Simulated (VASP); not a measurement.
# Dy2B (P-3m1) in VASP: further runs

The runs below take Dy2B through single point, relaxation of cell and atoms, with PBE.

All numbers are computed with VASP 6.6.1; they aren't measurements. Logs are shortened: lines on timing, memory, paths and dates and some standing lists are left out, and cuts for length are marked.

## 1. The cell of the first run

The structure is trigonal, space group P-3m1 (No. 164). Conventional cell: a = 3.267 Å, b = 3.267 Å, c = 6.214 Å, α = 90.00°, β = 90.00°, γ = 120.00°. Within 3.3 Å of Dy (site symmetry 3m) lie 3 B at 2.43 Å and 6 Dy at 3.27 Å. Within 3.3 Å of B (site symmetry -3m) lie 6 Dy at 2.43 Å and 6 B at 3.27 Å.

The cell was generated, and may not be a known phase.

## 2. Single point, PBE

Input file INCAR:

```
SYSTEM = Dy2B
  PREC = Accurate
  ENCUT = 500
  EDIFF = 1E-6
  ISMEAR = 0
  SIGMA = 0.1
  LREAL = .FALSE.
  LASPH = .TRUE.
  NELM = 200
  ALGO = Normal
  ISIF = 2
  LWAVE = .FALSE.
  LCHARG = .TRUE.
  GGA = PE
  LELF = .TRUE.
  LVHAR = .TRUE.
  NBANDS = 18
  GGA_COMPAT = .FALSE.
  LMAXMIX = 6
```

Input file KPOINTS:

```
regular mesh
0
G
  6 6 4
  0 0 0
```

Input file POSCAR:

```
Dy2B
1.0
    3.2669383800      0.0000000000      0.0000000000
   -1.6334691900      2.8292516300      0.0000000000
    0.0000000000      0.0000000000      6.2140256500
Dy B
2 1
Direct
    0.6666666700      0.3333333300      0.7542250200
    0.3333333300      0.6666666700      0.2457749800
    0.0000000000      0.0000000000      0.0000000000
```

Potentials or basis: VASP PAW PBE potentials, release 64 (Dy_3, B), 4f in core.

Started as:

```bash
cat potpaw_PBE.64/Dy_3/POTCAR potpaw_PBE.64/B/POTCAR > POTCAR
mpirun -np 1 vasp_std > vasp.out
```

OUTCAR:

```text
SYSTEM = Dy2B
   PREC = Accurate
   ENCUT = 500
   EDIFF = 1E-6
   ISMEAR = 0
   LREAL = .FALSE.
   LASPH = .TRUE.
   NELM = 200
   ISIF = 2
   GGA = PE

 ion  position               nearest neighbor table
   1  0.667  0.333  0.754-   3 2.43   3 2.43   3 2.43   2 3.59   2 3.59   2 3.59   2 3.68   2 3.68
                             2 3.68
   2  0.333  0.667  0.246-   3 2.43   3 2.43   3 2.43   1 3.59   1 3.59   1 3.59   1 3.68   1 3.68
                             1 3.68
   3  0.000  0.000  0.000-   1 2.43   2 2.43   1 2.43   2 2.43   1 2.43   2 2.43

  LATTYP: Found a hexagonal cell.
 ALAT       =     3.2669383800
 C/A-ratio  =     1.9020945384

  Lattice vectors:

 A1 = (   3.2669383800,   0.0000000000,   0.0000000000)
 A2 = (  -1.6334691900,   2.8292516300,   0.0000000000)
 A3 = (   0.0000000000,   0.0000000000,   6.2140256500)

Analysis of symmetry for initial positions (statically):
=====================================================================
 Subroutine PRICEL returns:
 Original cell was already a primitive cell.

 Routine SETGRP: Setting up the symmetry group for a
 hexagonal supercell.

 Subroutine GETGRP returns: Found 12 space group operations
 (whereof 12 operations were pure point group operations)
 out of a pool of 24 trial point group operations.

The static configuration has the point symmetry D_3d.

Analysis of symmetry for dynamics (positions and initial velocities):
=====================================================================
 Subroutine PRICEL returns:
 Original cell was already a primitive cell.

 Routine SETGRP: Setting up the symmetry group for a
 hexagonal supercell.

 Subroutine GETGRP returns: Found 12 space group operations
 (whereof 12 operations were pure point group operations)
 out of a pool of 24 trial point group operations.

The dynamic configuration has the point symmetry D_3d.

 Subroutine INISYM returns: Found 12 space group operations
 (whereof 12 operations are pure point group operations),
 and found     1 'primitive' translations

----------------------------------------------------------------------------------------

                                     Primitive cell

  volume of cell :      57.4362

  direct lattice vectors                    reciprocal lattice vectors
     3.266938380  0.000000000  0.000000000     0.306096989  0.176725179  0.000000000
    -1.633469190  2.829251630  0.000000000     0.000000000  0.353450357  0.000000000
     0.000000000  0.000000000  6.214025650     0.000000000  0.000000000  0.160926275

  length of vectors
     3.266938380  3.266938380  6.214025650     0.353450358  0.353450357  0.160926275

  position of ions in fractional coordinates (direct lattice)
     0.666666670  0.333333330  0.754225020
     0.333333330  0.666666670  0.245774980
     0.000000000  0.000000000  0.000000000

  ion indices of the primitive-cell ions
   primitive index   ion index
                 1           1
                 2           2
                 3           3

----------------------------------------------------------------------------------------

 KPOINTS: regular mesh

Automatic generation of k-mesh.
 Grid dimensions read from file:
 generate k-points for:    6    6    4

 Generating k-lattice:

  Cartesian coordinates                     Fractional coordinates (reciprocal lattice)
     0.051016165  0.029454196  0.000000000     0.166666667  0.000000000  0.000000000
     0.000000000  0.058908393  0.000000000     0.000000000  0.166666667  0.000000000
     0.000000000  0.000000000  0.040231569     0.000000000  0.000000000  0.250000000

  Length of vectors
     0.058908393  0.058908393  0.040231569

  Shift w.r.t. Gamma in fractional coordinates (k-lattice)
     0.000000000  0.000000000  0.000000000

 Subroutine IBZKPT returns following result:
 ===========================================

 Found     24 irreducible k-points:

 Following reciprocal coordinates:
            Coordinates               Weight
  0.000000  0.000000  0.000000      1.000000
  0.166667  0.000000  0.000000      6.000000
  0.333333  0.000000  0.000000      6.000000
  0.500000  0.000000  0.000000      3.000000
  0.166667  0.166667  0.000000      6.000000
  0.333333  0.166667  0.000000     12.000000
[... 16 lines left out ...]
  0.333333  0.166667  0.500000     12.000000
  0.333333  0.333333  0.500000      2.000000
   k-points           NKPTS =     24   k-points in BZ     NKDIM =     24   number of bands    NBANDS=     18
   number of dos      NEDOS =    301   number of ions     NIONS =      3
   total plane-waves  NPLWV =  27648
   dimension x,y,z NGX =    24 NGY =   24 NGZ =   48
   dimension x,y,z NGXF=    48 NGYF=   48 NGZF=   96
   ions per type =               2   1
   NGX,Y,Z   is equivalent  to a cutoff of  12.21, 12.21, 12.84 a.u.
   NGXF,Y,Z  is equivalent  to a cutoff of  24.43, 24.43, 25.68 a.u.
 SYSTEM =  Dy2B
   PREC   = accura    normal or accurate (medium, high low for compatibility)
   ISTART =      0    job   : 0-new  1-cont  2-samecut
   ICHARG =      2    charge: 1-file 2-atom 10-const
   ISPIN  =      1    spin polarized calculation?
   LNONCOLLINEAR =      F non collinear calculations
   LSORBIT =      F    spin-orbit coupling
   LASPH  =      T    aspherical Exc in radial PAW
   ENCUT  =  500.0 eV  36.75 Ry    6.06 a.u.   5.96  5.96 11.33*2*pi/ulx,y,z
   NELM   =    200;   NELMIN=  2; NELMDL= -5     # of ELM steps
   EDIFF  = 0.1E-05   stopping-criterion for ELM
   LREAL  =      F    real-space projection
   EDIFFG = 0.1E-04   stopping-criterion for IOM
   NSW    =      0    number of steps for IOM
   IBRION =     -1    ionic relax: 0-MD 1-quasi-New 2-CG
   NFREE  =      0    steps in history (QN), initial steepest desc. (CG)
   ISIF   =      2    stress and relaxation
   ISYM   =      2    0-nonsym 1-usesym 2-fastsym
   POTIM  = 0.5000    time-step for ionic-motion
   TEBEG  =    0.0;   TEEND  =   0.0 temperature during run
   PSTRESS=    0.0 pullay stress
   NELECT =      21.0000    total number of electrons
   NUPDOWN=      -1.0000    fix difference up-down
   EMIN   =  10.00;   EMAX   =-10.00  energy-range for DOS
   EFERMI =   0.00;   METHOD = LEGACY
   ISMEAR =     0;   SIGMA  =   0.10  broadening in eV -4-tet -1-fermi 0-gaus
   EFERMI_NEDOS =   21; number of points for ismear=-14 and -15
   IALGO  =     38    algorithm
   IMIX   =      4    mixing-type and parameters
     AMIX     =   0.40;   BMIX     =  1.00
     AMIX_MAG =   1.60;   BMIX_MAG =  1.00
  volume/ion in A,a.u.               =      19.15       129.20
  Fermi-wavevector in a.u.,A,eV,Ry     =   1.170629  2.212169 18.645058  1.370373
  Thomas-Fermi vector in A             =   2.307085
   LORBIT       =      0    0 simple, 1 ext, 2 COOP (PROOUT), +10 PAW based schemes
   GGA     = PE    functional components
   LHFCALC =     F    Hartree Fock is set to
   AEXX    =    0.0000 exact exchange contribution
   IVDW    =     0    specifies the selected vdW correction
   LEPSILON=     F    determine dielectric tensor
   LRPA    =     F    only Hartree local field effects (RPA)
 non-spin polarized calculation
 Gauss-broadening in eV      SIGMA  =   0.10
  energy-cutoff  :      500.00
  volume of cell :       57.44
 maximum number of plane-waves:      1488
   NGX = 11   NGY = 11   NGZ = 23

 number of electron      21.0000002 magnetization

 Free energy of the ion-electron system (eV)
  ---------------------------------------------------
  ext. energy  EPLUGINS =         0.00000000
  ---------------------------------------------------
  free energy    TOTEN  =       -14.70323820 eV

  energy without entropy =      -14.68487148  energy(sigma->0) =      -14.69405484

 E-fermi :   4.4062     XC(G=0): -10.8941

 val. band max:        4.3971263406   @ k =   0.0000   0.3333   0.2500
 cond. band min:       4.4436159898   @ k =   0.3333   0.1667   0.5000
 fundamental gap:      0.0464896491
 Fermi energy:         4.4061742866

 k-point     1 :       0.0000    0.0000    0.0000
  band No.  band energies     occupation
      1     -18.5495      2.00000
      2     -17.7989      2.00000
      3     -17.5624      2.00000
      4     -17.5624      2.00000
      5     -17.5164      2.00000
      6     -17.5164      2.00000
[... 10 lines left out ...]
     17       8.8799      0.00000
     18       9.0629      0.00000

 k-point     2 :       0.1667    0.0000    0.0000
  band No.  band energies     occupation
      1     -18.4553      2.00000
      2     -17.8901      2.00000
      3     -17.8338      2.00000
      4     -17.7865      2.00000
      5     -17.6460      2.00000
      6     -17.5718      2.00000
[... 10 lines left out ...]
     17       9.1009      0.00000
     18      10.3206      0.00000

 k-point     3 :       0.3333    0.0000    0.0000
  band No.  band energies     occupation
      1     -18.5081      2.00000
      2     -18.4181      2.00000
      3     -18.2141      2.00000
      4     -17.7994      2.00000
      5     -17.7923      2.00000
      6     -17.6898      2.00000
[... 10 lines left out ...]
     17      10.2714      0.00000
     18      10.7598      0.00000

 k-point     4 :       0.5000    0.0000    0.0000
  band No.  band energies     occupation
      1     -18.7862      2.00000
      2     -18.6810      2.00000
      3     -18.0712      2.00000
      4     -17.8724      2.00000
      5     -17.8317      2.00000
      6     -17.7494      2.00000
[... 375 lines left out ...]
      4     -17.9601      2.00000
      5     -17.7738      2.00000
      6     -17.7603      2.00000
[... 10 lines left out ...]
     17      10.1962      0.00000
     18      10.4738      0.00000

 k-point    23 :       0.3333    0.1667    0.5000
  band No.  band energies     occupation
      1     -18.6382      2.00000
      2     -18.6039      2.00000
      3     -18.0318      2.00000
      4     -18.0213      2.00000
      5     -17.8809      2.00000
      6     -17.8555      2.00000
[... 10 lines left out ...]
     17      11.4887      0.00000
     18      11.5165      0.00000

 k-point    24 :       0.3333    0.3333    0.5000
  band No.  band energies     occupation
      1     -18.4296      2.00000
      2     -18.4172      2.00000
      3     -18.4172      2.00000
      4     -18.3770      2.00000
      5     -17.8580      2.00000
      6     -17.8580      2.00000
[... 10 lines left out ...]
     17      10.9167      0.00000
     18      10.9167      0.00000

------------------------ aborting loop because EDIFF is reached ----------------------------------------

  FORCE on cell =-STRESS in cart. coord.  units (eV):
  Direction    XX          YY          ZZ          XY          YZ          ZX
  --------------------------------------------------------------------------------------
  -------------------------------------------------------------------------------------
  Total        7.2026872      7.2026872      5.9082172      0.0000000      0.0000000     -0.0000000
  in kB      200.9183388    200.9183388    164.8092100      0.0000000      0.0000000     -0.0000000
  external PRESSURE =     188.8819625 kB  Pullay stress =       0.0000000 kB

 VOLUME and BASIS-vectors are now :
 -----------------------------------------------------------------------------
  energy-cutoff  :      500.00
  volume of cell :       57.44
      direct lattice vectors                 reciprocal lattice vectors
     3.266938380  0.000000000  0.000000000     0.306096989  0.176725179  0.000000000
    -1.633469190  2.829251630  0.000000000     0.000000000  0.353450357  0.000000000
     0.000000000  0.000000000  6.214025650     0.000000000  0.000000000  0.160926275

 POSITION                                       TOTAL-FORCE (eV/Angst)
 -----------------------------------------------------------------------------------
      1.63347      0.94308      4.68677        -0.000000      0.000000     -1.038418
     -0.00000      1.88617      1.52725         0.000000     -0.000000      1.038418
      0.00000      0.00000      0.00000         0.000000      0.000000      0.000000
 -----------------------------------------------------------------------------------
    total drift:                                0.000000      0.000000      0.000000

  FREE ENERGIE OF THE ION-ELECTRON SYSTEM (eV)
  ---------------------------------------------------
  free  energy   TOTEN  =       -14.7032381978 eV

  energy  without entropy=      -14.6848714785  energy(sigma->0) =      -14.69405484
```

Wall time 20 s (1 thread of Intel Xeon 8259CL, shared host); peak memory 0.18 GiB.

Results:

```yaml
Free_energy: -14.7032 eV
Pressure: 18.9 GPa
Largest_force: 1.038 eV/Å
Band_gap_on_the_k_mesh: zero (an odd number of electrons rules out a gap without spin polarisation)
```

Forces in eV/Å, atoms in the order of the input:
```
Dy   0.000  0.000 -1.038
Dy   0.000  0.000  1.038
B    0.000  0.000  0.000
```

Caveat: the k points lie up to 0.37 Å⁻¹ apart, too coarse for converged energies and pressures of a metal; spin-orbit coupling is left out, which moves the levels of the heavy elements; the 4f electrons are frozen in the core, so they carry no moment and show no levels; forces of over 1 eV/Å act on the atoms, so gaps and moduli don't describe the material at rest.

## 3. Single point, PBE

This run uses another cell than the first one, of 25.20 Å³/atom.

INCAR is that of step 2.

KPOINTS is that of step 2.

Input file POSCAR:

```
Dy2B
1.0
    3.6893284094      0.0000000000      0.0000000000
   -1.8446642047      3.1950521255      0.0000000000
    0.0000000000      0.0000000000      6.4139371790
Dy B
2 1
Direct
    0.6666666667      0.3333333333      0.7776503524
    0.3333333333      0.6666666667      0.2223496476
    0.0000000000      0.0000000000      0.0000000000
```

Potentials or basis: VASP PAW PBE potentials, release 64 (Dy_3, B), 4f in core.

Started as:

```bash
cat potpaw_PBE.64/Dy_3/POTCAR potpaw_PBE.64/B/POTCAR > POTCAR
mpirun -np 1 vasp_std > vasp.out
```

Wall time 37 s (1 thread of Intel Xeon 8259CL, shared host); peak memory 0.2 GiB.

Results (log left out):

```
Free energy            : -15.5599 eV
Pressure               : 0.6 GPa
Largest force          : 0.037 eV/Å
Band gap on the k mesh : zero (an odd number of electrons rules out a gap without spin polarisation)
```

Forces in eV/Å, atoms in the order of the input:
```
Dy   0.000  0.000 -0.037
Dy   0.000  0.000  0.037
B    0.000  0.000  0.000
```

Stress tensor (GPa, compression positive):
```
0.71 0.00 0.00
0.00 0.71 0.00
0.00 0.00 0.42
```

Levels at points of the mesh, in eV from the Fermi level:
```tsv
k point	band 9	band 10	band 11	band 12	band 13	band 14
(0.00, 0.00, 0.00)	-1.40	-0.13	-0.13	1.90	2.45	2.45
(0.50, 0.00, 0.00)	-0.60	-0.53	-0.16	0.18	0.85	4.49
(0.00, 0.00, 0.50)	-0.49	-0.19	-0.19	1.09	2.19	2.19
(0.50, 0.00, 0.50)	-0.71	-0.02	0.00	0.35	0.49	3.75
```

Caveat: spin-orbit coupling is left out, which moves the levels of the heavy elements; the 4f electrons are frozen in the core, so they carry no moment and show no levels. Spin polarisation is off, so any magnetic state and its effect on volume and gap are missing.

(Part 1 of 2 ends here.)

The gap in the log of VASP goes by the Fermi energy; the results here count the filled bands.